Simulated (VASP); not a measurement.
# K2BRu2 (P-6m2) in VASP: single point with PBE

Aim: the single point of K2BRu2 with PBE.

Program: VASP 6.6.1. These are calculated values, not measurements. Logs are shortened: lines on timing, memory, paths and dates and some standing lists are left out, and cuts for length are marked.

### 1 The cell of the first run

Symmetry: P-6m2, No. 187, hexagonal system. Conventional cell: a = 3.022 Å, b = 3.022 Å, c = 12.566 Å, α = 90.00°, β = 90.00°, γ = 120.00°. K (site symmetry 3m) has 6 K at 3.02 Å and 3 Ru at 3.33 Å within 4.0 Å. Within 2.9 Å of B (site symmetry -6m2) lie 6 Ru at 2.21 Å. Ru (site symmetry 3m) has 3 B at 2.21 Å and 1 Ru at 2.70 Å within 2.9 Å.

The cell was generated, and may not be a known phase.

### 2 Single point, PBE, collinear spin, ferromagnetic start

Input file INCAR:

```
SYSTEM = K2BRu2
ALGO     = Fast           ! electronic algorithm
EDIFF    = 1E-6           ! SCF threshold, eV
ENCUT    = 520            ! plane-wave cutoff, eV
GGA      = PE             ! functional
ISIF     = 2              ! what is computed and relaxed
ISMEAR   = 0              ! smearing method
ISPIN    = 2              ! spin polarisation
LASPH    = .True.         ! aspherical terms in the spheres
LCHARG   = .False.        ! write CHGCAR
LMAXMIX  = 4              ! l up to which the mixer works
LORBIT   = 11             ! projections on sites
LREAL    = .False.        ! projectors in reciprocal space
LWAVE    = .False.        ! write WAVECAR
MAGMOM   = 0 0 0 0.83 0.83 ! initial moments
NBANDS   = 36             ! bands
NELM     = 150            ! most SCF steps
PREC     = Accurate       ! precision mode
SIGMA    = 0.1            ! smearing width, eV
```

Input file KPOINTS:

```
k-points
0
Gamma
  12 12 4
  0 0 0
```

Input file POSCAR:

```
K2BRu2
1.0
    3.0221548945      0.0000000000      0.0000000000
   -1.5110774472      2.6172629128      0.0000000000
    0.0000000000      0.0000000000     12.5661258807
K B Ru
2 1 2
Direct
    0.0000000000      0.0000000000      0.6670568340
    0.0000000000      0.0000000000      0.3329431660
    0.0000000000      0.0000000000      0.0000000000
    0.6666666667      0.3333333333      0.8926585493
    0.6666666667      0.3333333333      0.1073414507
```

Potentials or basis: VASP PAW PBE potentials, release 64 (K_sv, B, Ru_pv).

On the command line:

```
$ cat potpaw_PBE.64/K_sv/POTCAR potpaw_PBE.64/B/POTCAR potpaw_PBE.64/Ru_pv/POTCAR > POTCAR
$ mpirun -np 1 vasp_std > vasp.out
```

OUTCAR:

```text
SYSTEM = K2BRu2
   EDIFF = 1E-6
   ENCUT = 520
   GGA = PE
   ISIF = 2
   ISMEAR = 0
   ISPIN = 2
   LASPH = .True.
   LORBIT = 11
   LREAL = .False.
   NELM = 150
   PREC = Accurate

 ion  position               nearest neighbor table
   1  0.000  0.000  0.667-   4 3.33   4 3.33   4 3.33
   2  0.000  0.000  0.333-   5 3.33   5 3.33   5 3.33
   3  0.000  0.000  0.000-   4 2.21   5 2.21   4 2.21   5 2.21   4 2.21   5 2.21
   4  0.667  0.333  0.893-   3 2.21   3 2.21   3 2.21   5 2.70   1 3.33   1 3.33   1 3.33
   5  0.667  0.333  0.107-   3 2.21   3 2.21   3 2.21   4 2.70   2 3.33   2 3.33   2 3.33

  LATTYP: Found a hexagonal cell.
 ALAT       =     3.0221548945
 C/A-ratio  =     4.1580019289

  Lattice vectors:

 A1 = (   3.0221548945,   0.0000000000,   0.0000000000)
 A2 = (  -1.5110774472,   2.6172629128,   0.0000000000)
 A3 = (   0.0000000000,   0.0000000000,  12.5661258807)

Analysis of symmetry for initial positions (statically):
=====================================================================
 Subroutine PRICEL returns:
 Original cell was already a primitive cell.

 Routine SETGRP: Setting up the symmetry group for a
 hexagonal supercell.

 Subroutine GETGRP returns: Found 12 space group operations
 (whereof 12 operations were pure point group operations)
 out of a pool of 24 trial point group operations.

The static configuration has the point symmetry D_3h.

Analysis of symmetry for dynamics (positions and initial velocities):
=====================================================================
 Subroutine PRICEL returns:
 Original cell was already a primitive cell.

 Routine SETGRP: Setting up the symmetry group for a
 hexagonal supercell.

 Subroutine GETGRP returns: Found 12 space group operations
 (whereof 12 operations were pure point group operations)
 out of a pool of 24 trial point group operations.

The dynamic configuration has the point symmetry D_3h.

Analysis of structural, dynamic, and magnetic symmetry:
=====================================================================
 Subroutine PRICEL returns:
 Original cell was already a primitive cell.

 Routine SETGRP: Setting up the symmetry group for a
 hexagonal supercell.

 Subroutine GETGRP returns: Found 12 space group operations
 (whereof 12 operations were pure point group operations)
 out of a pool of 24 trial point group operations.

The overall configuration has the point symmetry D_3h.

 Subroutine INISYM returns: Found 12 space group operations
 (whereof 12 operations are pure point group operations),
 and found     1 'primitive' translations

----------------------------------------------------------------------------------------

                                     Primitive cell

  volume of cell :      99.3952

  direct lattice vectors                    reciprocal lattice vectors
     3.022154894  0.000000000  0.000000000     0.330889724  0.191039271  0.000000000
    -1.511077447  2.617262913  0.000000000     0.000000000  0.382078543  0.000000000
     0.000000000  0.000000000 12.566125881     0.000000000  0.000000000  0.079579021

  length of vectors
     3.022154894  3.022154894 12.566125881     0.382078543  0.382078543  0.079579021

  position of ions in fractional coordinates (direct lattice)
     0.000000000  0.000000000  0.667056834
     0.000000000  0.000000000  0.332943166
     0.000000000  0.000000000  0.000000000
     0.666666667  0.333333333  0.892658549
     0.666666667  0.333333333  0.107341451

  ion indices of the primitive-cell ions
   primitive index   ion index
                 1           1
                 2           2
                 3           3
                 4           4
                 5           5

----------------------------------------------------------------------------------------

 KPOINTS: k-points

Automatic generation of k-mesh.
 Grid dimensions read from file:
 generate k-points for:   12   12    4

 Generating k-lattice:

  Cartesian coordinates                     Fractional coordinates (reciprocal lattice)
     0.027574144  0.015919939  0.000000000     0.083333333 -0.000000000  0.000000000
     0.000000000  0.031839879  0.000000000     0.000000000  0.083333333  0.000000000
     0.000000000  0.000000000  0.019894755     0.000000000  0.000000000  0.250000000

  Length of vectors
     0.031839879  0.031839879  0.019894755

  Shift w.r.t. Gamma in fractional coordinates (k-lattice)
     0.000000000  0.000000000  0.000000000

 Subroutine IBZKPT returns following result:
 ===========================================

 Found     57 irreducible k-points:

 Following reciprocal coordinates:
            Coordinates               Weight
  0.000000  0.000000  0.000000      1.000000
  0.083333  0.000000  0.000000      6.000000
  0.166667  0.000000  0.000000      6.000000
  0.250000 -0.000000  0.000000      6.000000
  0.333333  0.000000  0.000000      6.000000
  0.416667 -0.000000  0.000000      6.000000
[... 16 lines left out ...]
  0.250000 -0.000000  0.250000     12.000000
  0.333333  0.000000  0.250000     12.000000
 [... further k-points ...]
   k-points           NKPTS =     57   k-points in BZ     NKDIM =     57   number of bands    NBANDS=     36
   number of dos      NEDOS =    301   number of ions     NIONS =      5
   total plane-waves  NPLWV =  55296
   dimension x,y,z NGX =    24 NGY =   24 NGZ =   96
   dimension x,y,z NGXF=    48 NGYF=   48 NGZF=  192
   ions per type =               2   1   2
   NGX,Y,Z   is equivalent  to a cutoff of  13.20, 13.20, 12.70 a.u.
   NGXF,Y,Z  is equivalent  to a cutoff of  26.40, 26.40, 25.40 a.u.
 SYSTEM =  K2BRu2
   PREC   = accura    normal or accurate (medium, high low for compatibility)
   ISTART =      0    job   : 0-new  1-cont  2-samecut
   ICHARG =      2    charge: 1-file 2-atom 10-const
   ISPIN  =      2    spin polarized calculation?
   LNONCOLLINEAR =      F non collinear calculations
   LSORBIT =      F    spin-orbit coupling
   LASPH  =      T    aspherical Exc in radial PAW
   ENCUT  =  520.0 eV  38.22 Ry    6.18 a.u.   5.62  5.62 23.36*2*pi/ulx,y,z
   NELM   =    150;   NELMIN=  2; NELMDL= -5     # of ELM steps
   EDIFF  = 0.1E-05   stopping-criterion for ELM
   LREAL  =      F    real-space projection
   EDIFFG = 0.1E-04   stopping-criterion for IOM
   NSW    =      0    number of steps for IOM
   IBRION =     -1    ionic relax: 0-MD 1-quasi-New 2-CG
   NFREE  =      0    steps in history (QN), initial steepest desc. (CG)
   ISIF   =      2    stress and relaxation
   ISYM   =      2    0-nonsym 1-usesym 2-fastsym
   POTIM  = 0.5000    time-step for ionic-motion
   TEBEG  =    0.0;   TEEND  =   0.0 temperature during run
   PSTRESS=    0.0 pullay stress
   NELECT =      49.0000    total number of electrons
   NUPDOWN=      -1.0000    fix difference up-down
   EMIN   =  10.00;   EMAX   =-10.00  energy-range for DOS
   EFERMI =   0.00;   METHOD = LEGACY
   ISMEAR =     0;   SIGMA  =   0.10  broadening in eV -4-tet -1-fermi 0-gaus
   EFERMI_NEDOS =   21; number of points for ismear=-14 and -15
   IALGO  =     68    algorithm
   IMIX   =      4    mixing-type and parameters
     AMIX     =   0.40;   BMIX     =  1.00
     AMIX_MAG =   1.60;   BMIX_MAG =  1.00
  volume/ion in A,a.u.               =      19.88       134.15
  Fermi-wavevector in a.u.,A,eV,Ry     =   1.293258  2.443902 22.755950  1.672515
  Thomas-Fermi vector in A             =   2.424914
   LORBIT       =     11    0 simple, 1 ext, 2 COOP (PROOUT), +10 PAW based schemes
   GGA     = PE    functional components
   LHFCALC =     F    Hartree Fock is set to
   AEXX    =    0.0000 exact exchange contribution
   IVDW    =     0    specifies the selected vdW correction
   LEPSILON=     F    determine dielectric tensor
   LRPA    =     F    only Hartree local field effects (RPA)
 spin polarized calculation
 RMM-DIIS sequential band-by-band and
 Gauss-broadening in eV      SIGMA  =   0.10
  energy-cutoff  :      520.00
  volume of cell :       99.40
 maximum number of plane-waves:      2711
 NGX is ok and might be reduce to    24

 number of electron      49.0000010 magnetization       1.6817973

 Free energy of the ion-electron system (eV)
  ---------------------------------------------------
  ext. energy  EPLUGINS =         0.00000000
  ---------------------------------------------------
  free energy    TOTEN  =       -23.32375538 eV

  energy without entropy =      -23.30322652  energy(sigma->0) =      -23.31349095

 E-fermi :   5.3026     XC(G=0): -10.1300

 val. band max:        5.3017293875   @ k =   0.1667   0.1667   0.5000
 cond. band min:       5.3026914048   @ k =   0.1667   0.1667   0.2500
 fundamental gap:      0.0009620172
 Fermi energy:         5.3025545310

 spin component 1

 k-point     1 :       0.0000    0.0000    0.0000
  band No.  band energies     occupation
      1     -37.5764      1.00000
      2     -37.2948      1.00000
      3     -37.2261      1.00000
      4     -37.2261      1.00000
      5     -37.1976      1.00000
      6     -37.1976      1.00000
[... 925 lines left out ...]
     35      11.1043      0.00000
     36      11.3756      0.00000

 [... further k-points ...]

 spin component 2

 k-point     1 :       0.0000    0.0000    0.0000
  band No.  band energies     occupation
      1     -36.8743      1.00000
      2     -36.7238      1.00000
      3     -36.7238      1.00000
      4     -36.6949      1.00000
      5     -36.6949      1.00000
      6     -36.5853      1.00000
[... 925 lines left out ...]
     35      11.2512      0.00000
     36      11.5035      0.00000

 [... further k-points ...]

------------------------ aborting loop because EDIFF is reached ----------------------------------------

  FORCE on cell =-STRESS in cart. coord.  units (eV):
  Direction    XX          YY          ZZ          XY          YZ          ZX
  --------------------------------------------------------------------------------------
  -------------------------------------------------------------------------------------
  Total        0.0791551      0.0791551      0.0244417      0.0000000      0.0000000      0.0000000
  in kB        1.2759222      1.2759222      0.3939815      0.0000000      0.0000000      0.0000000
  external PRESSURE =       0.9819420 kB  Pullay stress =       0.0000000 kB

 VOLUME and BASIS-vectors are now :
 -----------------------------------------------------------------------------
  energy-cutoff  :      520.00
  volume of cell :       99.40
      direct lattice vectors                 reciprocal lattice vectors
     3.022154894  0.000000000  0.000000000     0.330889724  0.191039271  0.000000000
    -1.511077447  2.617262913  0.000000000     0.000000000  0.382078543  0.000000000
     0.000000000  0.000000000 12.566125881     0.000000000  0.000000000  0.079579021

 POSITION                                       TOTAL-FORCE (eV/Angst)
 -----------------------------------------------------------------------------------
      0.00000      0.00000      8.38232        -0.000000      0.000000     -0.003549
      0.00000      0.00000      4.18381        -0.000000     -0.000000      0.003549
      0.00000      0.00000      0.00000        -0.000000     -0.000000      0.000000
      1.51108      0.87242     11.21726         0.000000     -0.000000     -0.000273
      1.51108      0.87242      1.34887         0.000000     -0.000000      0.000273
 -----------------------------------------------------------------------------------
    total drift:                               -0.000000      0.000000      0.000000

  FREE ENERGIE OF THE ION-ELECTRON SYSTEM (eV)
  ---------------------------------------------------
  free  energy   TOTEN  =       -23.3237553820 eV

  energy  without entropy=      -23.3032265231  energy(sigma->0) =      -23.31349095

 total charge

# of ion       s       p       d       tot
------------------------------------------
    1        2.002   5.568   0.078   7.648
    2        2.002   5.568   0.078   7.648
    3        0.719   1.028   0.000   1.747
    4        0.336   6.202   6.007  12.545
    5        0.336   6.202   6.007  12.545
--------------------------------------------------
tot          5.394  24.568  12.169  42.132

 magnetization (x)

# of ion       s       p       d       tot
------------------------------------------
    1        0.002   0.006   0.011   0.019
    2        0.002   0.006   0.011   0.019
    3       -0.010  -0.037   0.000  -0.047
    4        0.010   0.006   0.732   0.747
    5        0.010   0.006   0.732   0.747
--------------------------------------------------
tot          0.013  -0.013   1.486   1.485
```

It took 6.9 min on 1 thread of Intel Xeon (Emerald Rapids), shared host; peak memory 0.47 GiB.

Results:

| Item | Value |
| --- | --- |
| Free energy | -23.3238 eV |
| Pressure | 0.1 GPa |
| Largest force | 0.004 eV/Å |
| Net moment | 1.68 μB per cell |
| Site moments | K +0.02; B -0.05; Ru +0.75 μB |
| Valence electrons inside the program's atomic spheres | K 7.65; B 1.75; Ru 12.54 |

Forces on the atoms (eV/Å):
```
K    0.000  0.000 -0.004
K    0.000  0.000  0.004
B    0.000  0.000  0.000
Ru   0.000  0.000  0.000
Ru   0.000  0.000  0.000
```

Stress tensor (GPa, compression positive):
```
0.13 0.00 0.00
0.00 0.13 0.00
0.00 0.00 0.04
```
